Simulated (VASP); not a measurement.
Input of a VASP 6.6.1 run:

INCAR

```
ALGO = Normal ; EDIFF = 1E-6
ENCUT = 520 ; GGA = PE
GGA_COMPAT = False ; ISIF = 2
ISMEAR = -1 ; LASPH = True
LCHARG = False ; LREAL = False
LWAVE = False ; NBANDS = 104
NELECT = 172.0 ; NELM = 120
PREC = Accurate ; SIGMA = 0.01
```

KPOINTS

```
Automatic mesh
0
Gamma
  1 1 1
  0.25 0.25 0.25
```

POSCAR

```
Hf7GeO15
1.0
   -0.8929106200      5.2124939800      5.2775973300
    4.2687115500      0.0000000000      5.2725637200
    5.1616221700      5.2124939800     -0.0050336100
Hf Ge O
7 1 15
Direct
    0.4549898556      0.2568515975     -0.0002086813
    0.9662036658      0.7549795986      0.5049946005
    0.0157826669      0.7642384955      0.9511054241
    0.5226151404      0.2897851755      0.4332941052
    0.0876675821      0.1963086547      0.4824887702
    0.5633415696      0.7251590213      0.9745111000
    0.9970738784      0.2099360671      0.0472989765
    0.4636501297      0.7148653914      0.5559133213
    0.1603770776      0.8234172283      0.5968578599
    0.6288246007      0.3434195492      0.1105970282
    0.1192561546      0.3941082813      0.1457448494
    0.6682845030      0.7507704566      0.6193536448
    0.3529336774      0.6630972831      0.8844892433
    0.8696021072      0.1405858181      0.4006934614
    0.4101968692      0.0518560454      0.3900785558
    0.9065749360      0.5711683384      0.8705513982
    0.3141117706      0.0395987578      0.0031747511
    0.0122166670      0.1344290799      0.7971309256
    0.5369597693      0.6265713057      0.3056741049
    0.1949764528      0.4466596284      0.4699280961
    0.6996320209      0.9596278906      0.9403449036
    0.5072427083      0.3873104373      0.6750838981
    0.9642190792      0.8618737020      0.1993792563
```

Potentials or basis: VASP PAW PBE potentials, release 64 (Hf_pv, Ge_d, O).

Command:

```bash
$ cat potpaw_PBE.64/Hf_pv/POTCAR potpaw_PBE.64/Ge_d/POTCAR potpaw_PBE.64/O/POTCAR > POTCAR
$ mpirun -np 1 vasp_std > vasp.out
```

Q: Predict the largest force.

A: 0.255 eV/Å.

Forces in eV/Å, atoms in the order of the input:
```
Hf  -0.085 -0.078  0.125
Hf  -0.169  0.026  0.032
Hf   0.080  0.037  0.089
Hf   0.021 -0.098  0.234
Hf  -0.002  0.174  0.005
Hf   0.091  0.135  0.030
Hf  -0.047 -0.097 -0.082
Ge  -0.050 -0.030 -0.010
O    0.197 -0.129 -0.074
O    0.114 -0.021 -0.061
O   -0.065  0.060 -0.012
O    0.022  0.118  0.225
O    0.066  0.039 -0.022
O   -0.026 -0.034 -0.080
O    0.110 -0.067 -0.014
O    0.037  0.021  0.061
O    0.006  0.058  0.046
O   -0.115  0.043  0.028
O   -0.049 -0.037 -0.204
O    0.010 -0.084 -0.046
O   -0.044 -0.073 -0.127
O   -0.066 -0.035 -0.172
O   -0.038  0.070  0.027
```

Caveat: the k points lie up to 0.55 Å⁻¹ apart; the cell carries a net charge on a neutralising background, which shifts energy and pressure.

The PBE single point behind this (23 atoms in its input) took 2.5 min of wall time on one MPI rank of Intel Xeon 8481C. The host was shared, so the time is rough.
